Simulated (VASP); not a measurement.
A run of VASP 6.6.1 is set up as follows.

Contents of INCAR:

```
SYSTEM = TePb
PREC     = Accurate       ! precision mode
ENCUT    = 600            ! plane-wave cutoff, eV
EDIFF    = 1E-8           ! SCF threshold, eV
ISMEAR   = 0              ! smearing method
SIGMA    = 0.01           ! smearing width, eV
LREAL    = .FALSE.        ! projectors in reciprocal space
LASPH    = .TRUE.         ! aspherical terms in the spheres
NELM     = 60             ! most SCF steps
ALGO     = Normal         ! electronic algorithm
ISIF     = 3              ! what is computed and relaxed
LWAVE    = .FALSE.        ! write WAVECAR
LCHARG   = .FALSE.        ! write CHGCAR
GGA      = PE             ! functional
NBANDS   = 17             ! bands
IBRION   = 6              ! ionic algorithm
NFREE    = 2            
POTIM    = 0.015          ! step
NSW      = 1              ! ionic steps
```

File KPOINTS:

```
regular mesh
0
G
  8 8 8
  0 0 0
```

The input POSCAR:

```
TePb
1.0
    4.5693240000      0.0000000000      0.0000000000
    2.2846620000      3.9571506621      0.0000000000
    2.2846620000      1.3190502207      3.7308374232
Te Pb
1 1
Direct
    0.5000000000      0.5000000000      0.5000000000
    0.0000000000      0.0000000000      0.0000000000
```

Potentials or basis: VASP PAW PBE potentials, release 64 (Te, Pb_d).

Command:

```console
$ cat potpaw_PBE.64/Te/POTCAR potpaw_PBE.64/Pb_d/POTCAR > POTCAR
$ mpirun -np 1 vasp_std > vasp.out
```

Question: What does it give for the Voigt bulk modulus?

Answer: 48 GPa.

Question: Predict the highest phonon frequency at Γ, LO-TO splitting left out.

Answer: 46 cm⁻¹.

Elastic tensor in Voigt notation (GPa, in the Cartesian axes of the cell as first typed):
```
 83  23  39 -22   0   0
 23  83  39  22   0   0
 39  39  67   0   0   0
-22  22   0  46   0   0
  0   0   0   0  46 -22
  0   0   0   0 -22  30
```

Note on the elastic constants: the cell is under a pressure of 2.1 GPa, the mean of the first three numbers on OUTCAR's first "in kB" line. With IBRION = 6, VASP's tables follow a convention in which the nine constants of the upper-left block (C11, C12, …, C33) lack the cell's pressure, while stability, moduli and sound speeds follow from the slopes of stress against strain, which include it. So 2.1 GPa was added to those nine, and the others, such as C44, are unchanged. That makes C11 83 GPa in place of 81, and the Voigt bulk modulus 48 GPa in place of 46.

Caveat: the cell is under stress, which shifts elastic constants.

Timing: the PBE elastic-constant run behind this (2 atoms in its input) needed 17 min on one MPI rank of Intel Xeon 6975P-C (Granite Rapids). The host was shared with other jobs, which can slow a run.
